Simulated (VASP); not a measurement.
A run of VASP 6.6.1 is set up as follows.

Contents of INCAR:

```
PREC = Accurate ; ENCUT = 520
EDIFF = 1E-7 ; ISMEAR = 0
SIGMA = 0.15 ; LREAL = False
LASPH = True ; NELM = 100
ALGO = Normal ; ISIF = 2
LWAVE = False ; LCHARG = False
GGA = PE ; NBANDS = 50
```

File KPOINTS:

```
Automatic mesh
0
Gamma
  12 12 5
```

POSCAR

```
SnO
1.0
   -3.8020000000      0.0000000000      0.0000000000
    0.0000000000     -3.8020000000      0.0000000000
    0.0000000000      0.0000000000      9.5220000000
Sn O
4 4
Direct
    0.0000000000      0.5000000000      0.8829432892
    0.0000000000      0.5000000000      0.3750667927
    0.5000000000      0.0000000000      0.1328097038
    0.5000000000      0.0000000000      0.6406862004
    0.0000000000      0.0000000000      0.7618147448
    0.0000000000      0.0000000000      0.2539382483
    0.5000000000      0.5000000000      0.7618147448
    0.5000000000      0.5000000000      0.2539382483
```

Potentials or basis: VASP PAW PBE potentials, release 64 (Sn_d, O).

Launch:

```bash
$ cat potpaw_PBE.64/Sn_d/POTCAR potpaw_PBE.64/O/POTCAR > POTCAR
$ mpirun -np 1 vasp_std > vasp.out
```

Task: Predict the largest force.

Result: 0.422 eV/Å.

Task: Predict the band gap on the k mesh.

Result: Zero (bands 40 and 41 overlap by 0.08 eV).

Stress tensor (GPa, compression positive):
```
4.96 0.00 0.00
0.00 4.96 0.00
0.00 0.00 4.10
```

Caveat: the cell differs from its parent crystal (the distance across one plane changed); the cell stands under pressure; semilocal functionals underestimate gaps, and a narrow one can read as zero; spin-orbit coupling is left out, which moves the levels of the heavy elements.

Cost: the PBE single point behind this (8 atoms in its input) took 11 min of wall time on one MPI rank of Intel Xeon 8259CL. The host was shared with other jobs.
